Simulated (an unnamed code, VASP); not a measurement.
## One calculation of CdH6, two programs

The input INCAR:

```
PREC = Accurate
ENCUT = 600
EDIFF = 1E-7
ISMEAR = 0
SIGMA = 0.02
LREAL = F
LASPH = T
NELM = 60
ALGO = Normal
ISIF = 3
LWAVE = F
LCHARG = F
GGA = PE
IBRION = 2
NSW = 100
EDIFFG = -0.01
```

Contents of KPOINTS:

```
Automatic mesh
0
Gamma
  4 4 4
```

File POSCAR:

```
CdH6
1.0
    5.3235842182      0.0000000000      0.0000000000
    0.0000000000      5.3235842182      0.0000000000
    0.0000000000      0.0000000000      5.3235842182
Cd H
1 6
Direct
    0.0000000000      0.0000000000      0.0000000000
    0.0704584000      0.5000000000      0.5000000000
    0.5000000000      0.0704584000      0.5000000000
    0.9295416000      0.5000000000      0.5000000000
    0.5000000000      0.9295416000      0.5000000000
    0.5000000000      0.5000000000      0.0704584000
    0.5000000000      0.5000000000      0.9295416000
```

Input for the unnamed code:

```yaml
crystal:
  lattice:
    - [5.3235842182, 0.0, 0.0]
    - [0.0, 5.3235842182, 0.0]
    - [0.0, 0.0, 5.3235842182]
  atoms:
    - { symbol: Cd, position: [0.0, 0.0, 0.0] }
    - { symbol: H, position: [0.0704584, 0.5, 0.5] }
    - { symbol: H, position: [0.5, 0.0704584, 0.5] }
    - { symbol: H, position: [0.9295416, 0.5, 0.5] }
    - { symbol: H, position: [0.5, 0.9295416, 0.5] }
    - { symbol: H, position: [0.5, 0.5, 0.0704584] }
    - { symbol: H, position: [0.5, 0.5, 0.9295416] }
basis:
  ecutwfc: 420
kpoints:
  mp_grid: { grid: [4, 4, 4] }
hamiltonian:
  xc: pbe
scf:
  occupations: { method: gaussian, width: 0.02 }
output:
  forces: true
  stress: true
  eigenvalues: true
  write_density: true
  write_potential: true
  elf: true
  volumetric_format: npy
relax:
  adjacent_minimum: "off"
  f_tol: 0.01
  max_steps: 80
  cell: { stress_tol: 0.05 }
```

Change from the starting cell: species swapped into the YbB6 type (Pm-3m, No. 221).

Alike in both runs: task relaxation of cell and atoms; functional PBE; k mesh 4 × 4 × 4; occupations gaussian, width 0.02 eV; no spin polarisation.

|  | VASP | unnamed code |
| --- | --- | --- |
| version | VASP 6.6.1 | unnamed code |
| potentials or method | VASP PAW PBE potentials, release 64 (Cd, H), cutoff 600 eV | scalar-relativistic, plane waves, PAW |
| valence electrons in the cell | 18 | 26 |

The unnamed code gave:

* gap on the k mesh at the Fermi level, each at its own relaxed structure (eV): 3.77
* relaxed volume (Å³/atom): 30.34
* relaxed length of the cell vector where the two differ most in proportion (Å): 5.966

Q: What did VASP give for the same quantities?

A: gap on the k mesh at the Fermi level, each at its own relaxed structure (eV): 3.69; relaxed volume (Å³/atom): 28.00; relaxed length of the cell vector where the two differ most in proportion (Å): 5.809.

One of these differences is far larger than is usual between the two programs; its cause wasn't traced. VASP's potentials hold 18 valence electrons a cell and the unnamed code's 26, so a difference there can come from the potentials and not from the codes. The unnamed code's warnings: xc potential rough in thin density.

Noted on VASP's run: the volume moved by over 15 %.

How long it took:

|  | unnamed code | VASP |
| --- | --- | --- |
| wall time | 39 s | not given |
| run on | 1 thread | 1 core |
| processor | Intel Xeon at 2.5 GHz (Skylake/Cascade Lake) | Intel Xeon Platinum 8259CL (Skylake/Cascade Lake) |
| launch command | `dft run input.yaml --threads 1 --pin off --max-ram 2560MiB --backend cpu --events-out ev --progress --plain --runs-dir out` | `mpirun -np 1 vasp_std > vasp.out` |

Each run was timed once on a host shared with other jobs, which can slow it. The unnamed code's time covers its whole relaxation, of 9 steps. The unnamed code was a development build.
